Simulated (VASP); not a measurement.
A run of VASP 6.6.1:

The input INCAR:

```
SYSTEM = Ni
  PREC = Accurate
  ENCUT = 520
  EDIFF = 1E-7
  ISMEAR = 0
  SIGMA = 0.15
  LREAL = .FALSE.
  LASPH = .TRUE.
  NELM = 150
  ALGO = Normal
  ISIF = 2
  LWAVE = .FALSE.
  LCHARG = .FALSE.
  ISPIN = 2
  MAGMOM = 0.375
  LORBIT = 11
  NUPDOWN = 0.375
  LMAXMIX = 4
  GGA = PE
  NBANDS = 15
```

File KPOINTS:

```
regular mesh
0
G
  24 24 24
  0 0 0
```

Contents of POSCAR:

```
Ni
1.0
    0.0000000000      1.8268605533      1.8268605533
    1.8268605533      0.0000000000      1.8268605533
    1.8268605533      1.8268605533      0.0000000000
Ni
1
Direct
    0.0000000000      0.0000000000      0.0000000000
```

Potentials or basis: VASP PAW PBE potentials, release 64 (Ni).

Run with:

```sh
$ cat potpaw_PBE.64/Ni/POTCAR > POTCAR
$ mpirun -np 1 vasp_std > vasp.out
```

Hardware: 1 thread of Intel(R) Xeon(R) 6975P-C (Granite Rapids), with other jobs on the host.

Question: How long does it take, and how much memory?

Answer: It took 60 s on 1 thread of Intel(R) Xeon(R) 6975P-C (Granite Rapids) (shared host), peak memory 0.22 GiB. Counts: scf iterations 13, k points 413.
